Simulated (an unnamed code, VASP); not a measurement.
## AgBr: VASP beside the unnamed code

```
Ag Br
1.0
     0.00000    2.89217    2.89217
     2.89217    0.00000    2.89217
     2.89217    2.89217    0.00000
Ag Br
1 1
Direct
  0.00000 0.00000 0.00000
  0.50000 0.50000 0.50000
```

Alike in both runs: task electric field gradients; functional r2SCAN; k mesh 7 × 7 × 7; occupations fermi-dirac, width 0.02 eV; no spin polarisation.

|  | VASP | unnamed code |
| --- | --- | --- |
| version | VASP 6.6.1 | unnamed code |
| potentials or method | VASP PAW PBE potentials, release 64 (Ag, Br) | PAW with the unnamed code's default frozen-core files, scalar-relativistic |
| plane-wave cutoff (eV) | 440 | 500 |
| valence electrons in the cell | 18 | 26 |

VASP gave:

- gap on the k mesh at the Fermi level (eV): 1.32
- pressure (GPa): 0.0

Task: Estimate the unnamed code's values.

Result: gap on the k mesh at the Fermi level (eV): 1.36; pressure (GPa): 0.0.

VASP's potentials were made for PBE, not for r2SCAN. The functional is the same, so the differences come from potentials, cutoffs and numerics. VASP's potentials hold 18 valence electrons a cell and the unnamed code's 26, so a difference there can come from the potentials and not from the codes.

Time and hardware:

|  | VASP | unnamed code |
| --- | --- | --- |
| wall time | not given | 30 s |
| run on | 1 core | 1 thread |
| processor | Intel Xeon Platinum 8259CL (Skylake/Cascade Lake) | Arm Neoverse N1 |
| launch command | `mpirun -np 1 vasp_std > vasp.out` | `dft run input.yaml --threads 1 --pin off --max-ram 2048MiB --backend cpu --events-out ev --progress --plain --runs-dir out` |

Each run was timed once on a shared host, so it is rough. A time includes anything else that the run computed. The unnamed code was a development build. These times show the scale of the cost.
